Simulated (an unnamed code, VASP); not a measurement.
# I: VASP beside the unnamed code

File INCAR:

```
PREC = Accurate
ENCUT = 600
EDIFF = 1E-7
ISMEAR = 0
SIGMA = 0.1
LREAL = False
LASPH = True
NELM = 100
ALGO = Normal
ISIF = 3
LWAVE = False
LCHARG = False
GGA = PE
IBRION = 2
NSW = 70
EDIFFG = -0.005
```

File KPOINTS:

```
Automatic mesh
0
Gamma
  12 12 18
```

Contents of POSCAR:

```
I
1.0
    2.3773896325     -3.6342876406     -0.1598815673
    2.3773896325      3.6342876406     -0.1598815673
   -1.6680719313      0.0000000000      2.4185668454
I
1
Direct
    0.5000000000      0.5000000000      0.5000000000
```

Input for the unnamed code:

```yaml
crystal:
  lattice:
    - [2.3773896325, -3.6342876406, -0.1598815673]
    - [2.3773896325, 3.6342876406, -0.1598815673]
    - [-1.6680719313, 0.0, 2.4185668454]
  atoms:
    - { symbol: I, position: [0.5, 0.5, 0.5] }
basis:
  ecutwfc: 420
kpoints:
  mp_grid: { grid: [12, 12, 18] }
hamiltonian:
  xc: pbe
scf:
  occupations: { method: gaussian, width: 0.1 }
output:
  forces: true
  stress: true
  eigenvalues: true
relax:
  adjacent_minimum: "off"
  f_tol: 0.005
  max_steps: 50
  cell: { stress_tol: 0.05 }
```

Alike in both runs: task relaxation of cell and atoms; functional PBE; k mesh 12 × 12 × 18; occupations gaussian, width 0.1 eV; no spin polarisation.

|  | VASP | unnamed code |
| --- | --- | --- |
| version | VASP 6.6.1 | unnamed code |
| potentials or method | VASP PAW PBE potentials, release 64 (I), cutoff 600 eV | scalar-relativistic, plane waves, PAW |
| valence electrons in the cell | 7 | 17 |

The unnamed code gave:

```
gap on the k mesh at the Fermi level, each at its own relaxed structure (eV)  : none
relaxed volume (Å³/atom)                                                      : 51.34
relaxed length of the cell vector where the two differ most in proportion (Å) : 5.100
```

Which values does VASP return?

gap on the k mesh at the Fermi level, each at its own relaxed structure (eV): none; relaxed volume (Å³/atom): 51.89; relaxed length of the cell vector where the two differ most in proportion (Å): 5.145.

A gap of «none» marks a metal or a gap that the smearing closes. VASP's potentials hold 7 valence electrons a cell and the unnamed code's 17, so a difference there can come from the potentials and not from the codes.

Neither program's run includes spin-orbit coupling. Noted on VASP's run: the volume moved by over 15 %.

Time and hardware:

|  | VASP | unnamed code |
| --- | --- | --- |
| wall time | not given | 7.2 min |
| run on | 1 core | 1 thread |
| processor | AMD EPYC 7R43 (Zen 3) | Arm Neoverse N1 |
| launch command | `mpirun -np 1 vasp_std > vasp.out` | `dft run input.yaml --threads 1 --pin off --max-ram 2560MiB --backend cpu --events-out ev --progress --plain --runs-dir out` |

Each time is that of a single run on a shared host, so it is rough. The unnamed code's time covers its whole relaxation, of 11 steps. The unnamed code was a development build. These times show the scale of the cost.
